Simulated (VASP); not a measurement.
# Mg2CdS3 (P-6m2) in VASP: single point with PBE

Aim: the single point of Mg2CdS3 with PBE.

All numbers are computed with VASP 6.6.1; they aren't measurements. Logs are shortened: lines on timing, memory, paths and dates and some standing lists are left out, and cuts for length are marked.

## Step 1: The cell of the first run

It takes space group P-6m2 (No. 187, hexagonal). The conventional cell has a = 4.537 Å, b = 4.537 Å, c = 6.912 Å, α = 90.00°, β = 90.00°, γ = 120.00°. Mg (site symmetry 3m) has 9 S at 3.08 to 3.20 Å and 3 Cd at 3.20 Å and 2 Mg at 3.22 to 3.69 Å within 4.0 Å. Within 3.5 Å of Cd (site symmetry -6m2) lie 5 S at 2.62 to 3.46 Å and 6 Mg at 3.20 Å. Within 3.5 Å of S (site symmetry -6m2) lie 3 S at 2.62 Å and 6 Mg at 3.08 Å and 2 Cd at 3.46 Å. S (site symmetry -6m2) has 3 Cd at 2.62 Å and 6 Mg at 3.20 Å and 2 S at 3.46 Å within 3.5 Å. S (site symmetry -6m2) has 5 S at 2.62 to 3.46 Å and 6 Mg at 3.08 Å within 3.5 Å.

The cell was generated, and may not be a known phase.

## Step 2: Single point, PBE

Input file INCAR:

```
SYSTEM = Mg2CdS3
  ALGO = Normal
  EDIFF = 1E-6
  ENCUT = 600
  GGA = PE
  GGA_COMPAT = .FALSE.
  ISIF = 2
  ISMEAR = 0
  LASPH = .TRUE.
  LCHARG = .TRUE.
  LELF = .TRUE.
  LREAL = .FALSE.
  LVHAR = .TRUE.
  LWAVE = .FALSE.
  NBANDS = 26
  NELM = 120
  PREC = Accurate
  SIGMA = 0.15
```

Input file KPOINTS:

```
k-points
0
G
  3 3 2
  0 0 0
```

Input file POSCAR:

```
Mg2CdS3
1.0
    4.5372299976      0.0000000000      0.0000000000
   -2.2686149988      3.9293564408      0.0000000000
    0.0000000000      0.0000000000      6.9116048760
Mg Cd S
2 1 3
Direct
    0.6666666667      0.3333333333      0.2669533575
    0.6666666667      0.3333333333      0.7330466425
    0.0000000000      0.0000000000      0.0000000000
    0.0000000000      0.0000000000      0.5000000000
    0.3333333333      0.6666666667      0.0000000000
    0.3333333333      0.6666666667      0.5000000000
```

Potentials or basis: VASP PAW PBE potentials, release 64 (Mg, Cd, S).

Run with:

```bash
$ cat potpaw_PBE.64/Mg/POTCAR potpaw_PBE.64/Cd/POTCAR potpaw_PBE.64/S/POTCAR > POTCAR
$ mpirun -np 1 vasp_std > vasp.out
```

OUTCAR:

```text
SYSTEM = Mg2CdS3
   EDIFF = 1E-6
   ENCUT = 600
   GGA = PE
   ISIF = 2
   ISMEAR = 0
   LASPH = .TRUE.
   LREAL = .FALSE.
   NELM = 120
   PREC = Accurate

 ion  position               nearest neighbor table
   1  0.667  0.333  0.267-   6 3.08   4 3.08   6 3.08   4 3.08   4 3.08   6 3.08   5 3.20   3 3.20
                             5 3.20   3 3.20   3 3.20   5 3.20   2 3.22
   2  0.667  0.333  0.733-   6 3.08   4 3.08   6 3.08   4 3.08   4 3.08   6 3.08   5 3.20   3 3.20
                             5 3.20   3 3.20   3 3.20   5 3.20   1 3.22
   3  0.000  0.000  0.000-   5 2.62   5 2.62   5 2.62   1 3.20   2 3.20   2 3.20   1 3.20   2 3.20
                             1 3.20
   4  0.000  0.000  0.500-   6 2.62   6 2.62   6 2.62   1 3.08   2 3.08   2 3.08   1 3.08   2 3.08
                             1 3.08
   5  0.333  0.667  0.000-   3 2.62   3 2.62   3 2.62   1 3.20   2 3.20   1 3.20   2 3.20   1 3.20
                             2 3.20
   6  0.333  0.667  0.500-   4 2.62   4 2.62   4 2.62   1 3.08   2 3.08   1 3.08   2 3.08   1 3.08
                             2 3.08

  LATTYP: Found a hexagonal cell.
 ALAT       =     4.5372299976
 C/A-ratio  =     1.5233093495

  Lattice vectors:

 A1 = (   4.5372299976,   0.0000000000,   0.0000000000)
 A2 = (  -2.2686149988,   3.9293564408,   0.0000000000)
 A3 = (   0.0000000000,   0.0000000000,   6.9116048760)

Analysis of symmetry for initial positions (statically):
=====================================================================
 Subroutine PRICEL returns:
 Original cell was already a primitive cell.

 Routine SETGRP: Setting up the symmetry group for a
 hexagonal supercell.

 Subroutine GETGRP returns: Found 12 space group operations
 (whereof 12 operations were pure point group operations)
 out of a pool of 24 trial point group operations.

The static configuration has the point symmetry D_3h.

Analysis of symmetry for dynamics (positions and initial velocities):
=====================================================================
 Subroutine PRICEL returns:
 Original cell was already a primitive cell.

 Routine SETGRP: Setting up the symmetry group for a
 hexagonal supercell.

 Subroutine GETGRP returns: Found 12 space group operations
 (whereof 12 operations were pure point group operations)
 out of a pool of 24 trial point group operations.

The dynamic configuration has the point symmetry D_3h.

 Subroutine INISYM returns: Found 12 space group operations
 (whereof 12 operations are pure point group operations),
 and found     1 'primitive' translations

[... 86 lines left out ...]
   NSW    =      0    number of steps for IOM
   IBRION =     -1    ionic relax: 0-MD 1-quasi-New 2-CG
   NFREE  =      0    steps in history (QN), initial steepest desc. (CG)
   ISIF   =      2    stress and relaxation
   ISYM   =      2    0-nonsym 1-usesym 2-fastsym
   POTIM  = 0.5000    time-step for ionic-motion
   TEBEG  =    0.0;   TEEND  =   0.0 temperature during run
   PSTRESS=    0.0 pullay stress
   NELECT =      34.0000    total number of electrons
   NUPDOWN=      -1.0000    fix difference up-down
   EMIN   =  10.00;   EMAX   =-10.00  energy-range for DOS
   EFERMI =   0.00;   METHOD = LEGACY
   ISMEAR =     0;   SIGMA  =   0.15  broadening in eV -4-tet -1-fermi 0-gaus
   EFERMI_NEDOS =   21; number of points for ismear=-14 and -15
   IALGO  =     38    algorithm
   IMIX   =      4    mixing-type and parameters
     AMIX     =   0.40;   BMIX     =  1.00
     AMIX_MAG =   1.60;   BMIX_MAG =  1.00
  volume/ion in A,a.u.               =      20.54       138.59
  Fermi-wavevector in a.u.,A,eV,Ry     =   1.065788  2.014047 15.454908  1.135904
  Thomas-Fermi vector in A             =   2.201351
   LORBIT       =      0    0 simple, 1 ext, 2 COOP (PROOUT), +10 PAW based schemes
   GGA     = PE    functional components
   LHFCALC =     F    Hartree Fock is set to
   AEXX    =    0.0000 exact exchange contribution
   IVDW    =     0    specifies the selected vdW correction
   LEPSILON=     F    determine dielectric tensor
   LRPA    =     F    only Hartree local field effects (RPA)
 non-spin polarized calculation
 Gauss-broadening in eV      SIGMA  =   0.15
  energy-cutoff  :      600.00
  volume of cell :      123.22
 maximum number of plane-waves:      4152
   NGX = 19   NGY = 19   NGZ = 27

 number of electron      34.0000009 magnetization

 Free energy of the ion-electron system (eV)
  ---------------------------------------------------
  ext. energy  EPLUGINS =         0.00000000
  ---------------------------------------------------
  free energy    TOTEN  =       -16.52462750 eV

  energy without entropy =      -16.50054849  energy(sigma->0) =      -16.51258800

 E-fermi :   4.4291     XC(G=0):  -9.6373

 val. band max:        4.3812198111   @ k =   0.3333   0.3333   0.0000
 cond. band min:       4.5975654015   @ k =   0.3333  -0.0000   0.0000
 fundamental gap:      0.2163455904
 Fermi energy:         4.4290591208

 k-point     1 :       0.0000    0.0000    0.0000
  band No.  band energies     occupation
      1     -10.4417      2.00000
      2      -9.0632      2.00000
      3      -6.0216      2.00000
      4      -4.7476      2.00000
      5      -4.7476      2.00000
      6      -4.4301      2.00000
[... 163 lines left out ...]
     25      10.6685      0.00000
     26      10.7171      0.00000

------------------------ aborting loop because EDIFF is reached ----------------------------------------

  FORCE on cell =-STRESS in cart. coord.  units (eV):
  Direction    XX          YY          ZZ          XY          YZ          ZX
  --------------------------------------------------------------------------------------
  -------------------------------------------------------------------------------------
  Total       -0.1910063     -0.1910063     -0.2299894      0.0000000      0.0000000      0.0000000
  in kB       -2.4835173     -2.4835173     -2.9903856      0.0000000      0.0000000      0.0000000
  external PRESSURE =      -2.6524734 kB  Pullay stress =       0.0000000 kB

 VOLUME and BASIS-vectors are now :
 -----------------------------------------------------------------------------
  energy-cutoff  :      600.00
  volume of cell :      123.22
      direct lattice vectors                 reciprocal lattice vectors
     4.537229998  0.000000000  0.000000000     0.220398790  0.127247301  0.000000000
    -2.268614999  3.929356441  0.000000000     0.000000000  0.254494601  0.000000000
     0.000000000  0.000000000  6.911604876     0.000000000  0.000000000  0.144684197

 POSITION                                       TOTAL-FORCE (eV/Angst)
 -----------------------------------------------------------------------------------
      2.26861      1.30979      1.84508        -0.000000      0.000000      0.040549
      2.26861      1.30979      5.06653        -0.000000      0.000000     -0.040549
      0.00000      0.00000      0.00000        -0.000000      0.000000      0.000000
      0.00000      0.00000      3.45580        -0.000000      0.000000      0.000000
     -0.00000      2.61957      0.00000         0.000000      0.000000      0.000000
     -0.00000      2.61957      3.45580         0.000000     -0.000000      0.000000
 -----------------------------------------------------------------------------------
    total drift:                                0.000000     -0.000000     -0.000000

  FREE ENERGIE OF THE ION-ELECTRON SYSTEM (eV)
  ---------------------------------------------------
  free  energy   TOTEN  =       -16.5246275004 eV

  energy  without entropy=      -16.5005484924  energy(sigma->0) =      -16.51258800
```

OSZICAR:

```text
N       E                     dE             d eps       ncg     rms          rms(c)
DAV:   1     0.205993232755E+03    0.20599E+03   -0.16514E+04   312   0.129E+03
DAV:   2    -0.198284618287E+01   -0.20798E+03   -0.19560E+03   366   0.256E+02
DAV:   3    -0.178540988145E+02   -0.15871E+02   -0.15611E+02   378   0.687E+01
DAV:   4    -0.180555153183E+02   -0.20142E+00   -0.20108E+00   352   0.823E+00
DAV:   5    -0.180585818122E+02   -0.30665E-02   -0.30662E-02   398   0.104E+00    0.142E+01
DAV:   6    -0.168986933064E+02    0.11599E+01   -0.15698E+01   374   0.144E+01    0.122E+01
DAV:   7    -0.166228840065E+02    0.27581E+00   -0.80258E-01   368   0.493E+00    0.742E+00
DAV:   8    -0.165501010666E+02    0.72783E-01   -0.46490E-01   382   0.357E+00    0.122E+00
DAV:   9    -0.165249483027E+02    0.25153E-01   -0.88008E-02   346   0.167E+00    0.810E-01
DAV:  10    -0.165248307939E+02    0.11751E-03   -0.70294E-03   362   0.390E-01    0.431E-01
DAV:  11    -0.165247182082E+02    0.11259E-03   -0.10741E-03   354   0.154E-01    0.132E-01
DAV:  12    -0.165246400098E+02    0.78198E-04   -0.14856E-04   370   0.660E-02    0.461E-02
DAV:  13    -0.165246269701E+02    0.13040E-04   -0.44322E-05   366   0.278E-02    0.180E-02
DAV:  14    -0.165246275004E+02   -0.53031E-06   -0.43293E-06   338   0.979E-03
   1 F= -.16524628E+02 E0= -.16512588E+02  d E =-.240790E-01
```

stdout:

```text
POSCAR found type information on POSCAR MgCdS
 POSCAR found :  3 types and       6 ions
 scaLAPACK will be used
 LDA part: xc-table for (Slater+PW92), standard interpolation
 POSCAR, INCAR and KPOINTS ok, starting setup
 FFT: planning ... GRIDC
 FFT: planning ... GRID_SOFT
 FFT: planning ... GRID
 WAVECAR not read
 entering main loop
```

Wall time 66 s (1 thread of Intel Xeon 8481C, shared host); peak memory 0.25 GiB.

Results:

| Property | Result |
| --- | --- |
| Free energy | -16.5246 eV |
| Pressure | -0.3 GPa |
| Largest force | 0.041 eV/Å |
| Band gap on the k mesh | zero (bands 17 and 18 overlap by 1.26 eV) |

Forces on the atoms (eV/Å):
```
Mg   0.000  0.000  0.041
Mg   0.000  0.000 -0.041
Cd   0.000  0.000  0.000
S    0.000  0.000  0.000
S    0.000  0.000  0.000
S    0.000  0.000  0.000
```

Caveat: the k points lie up to 0.53 Å⁻¹ apart, too coarse for converged energies and pressures of a metal.

The gap in the log of VASP goes by the Fermi energy; the results here count the filled bands.